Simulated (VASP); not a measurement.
Runs of VASP 6.6.1 on Nb. The structure is that of space group Fm-3m (No. 225), or close to it. The cells are those of the table. This isn't the form of Nb at room conditions, which is bcc.

| cell | smearing | gap on the mesh (eV) | pressure (GPa) |
| --- | --- | --- | --- |
| a = 2.847 Å, angles 60.0°, 1 atom | tetrahedron | none | 17.3 |
| a = 2.927 Å, angles 60.0°, 1 atom | fermi-dirac 0.05 eV | none | (a) |
| a = 2.847 Å, angles 60.0°, 1 atom | fermi-dirac 0.05 eV | none | 17.4 |
| a = 2.243 Å, angles 60.0°, 1 atom | fermi-dirac 0.05 eV | none | 599.0 |

Alike in all rows: task single point; level LDA; potentials or basis VASP PAW LDA potentials, release 64 (Nb_sv); no spin polarisation; k mesh 18 × 18 × 18; cutoff (eV) 500.

**Question.** Fill in the values left out.

**Answer.** (a) -0.2.

Caveats: the cell stands under pressure (at least some runs); tetrahedron occupations give inexact forces and stress in metals (at least some runs).

A k mesh can miss the band edges, and the runs leave out spin-orbit coupling on Nb.

A gap of «none» marks levels without a gap at the run's occupations.

Cost: 4 timed runs behind this (LDA single point) took 15 to 45 s of wall time each, on one MPI rank of various AMD EPYC and Intel Xeon processors. Launch command: `mpirun -np 1 vasp_std > vasp.out`. The hosts were shared with other jobs, which can slow a run.
